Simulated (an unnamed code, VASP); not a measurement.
## One calculation of Hg, two programs

```
Hg
1.0
     0.00000    2.25087    2.70105
     2.25087    0.00000    2.70105
     2.25087    2.25087    0.00000
Hg
1
Direct
  0.00000 0.00000 0.00000
```

Alike in both runs: task single point; functional PBE; dispersion D3(BJ); k mesh 20 × 20 × 20; occupations gaussian, width 0.15 eV; no spin polarisation.

```csv
,VASP,unnamed code
version,VASP 6.6.1,unnamed code
potentials or method,"VASP PAW PBE potentials, release 64 (Hg)","scalar-relativistic, plane waves, PAW"
plane-wave cutoff (eV),520,420
valence electrons in the cell,12,20
```

|  | VASP | unnamed code | unnamed code less VASP |
| --- | --- | --- | --- |
| gap on the k mesh at the Fermi level (eV) | none | none | - |
| pressure (GPa) | -1.5 | -1.6 | -0.18 |
| traceless stress, the component that is largest in VASP (GPa) | 0.17 | 0.23 | +0.067 |

A gap of «none» marks a metal or a gap that the smearing closes. VASP's potentials hold 12 valence electrons a cell and the unnamed code's 20, so a difference there can come from the potentials and not from the codes.

Spin-orbit coupling is off throughout.

Time and hardware:

- unnamed code: 5.4 s of wall time on 1 thread (processor not recorded), started by `dft run input.yaml --threads 1 --pin off --max-ram 1228MiB --backend cpu --events-out ev --progress --plain --runs-dir out`.

Each time is that of a single run on a shared host, so it is rough. A run may also have computed things that aren't shown. The unnamed code was a development build.
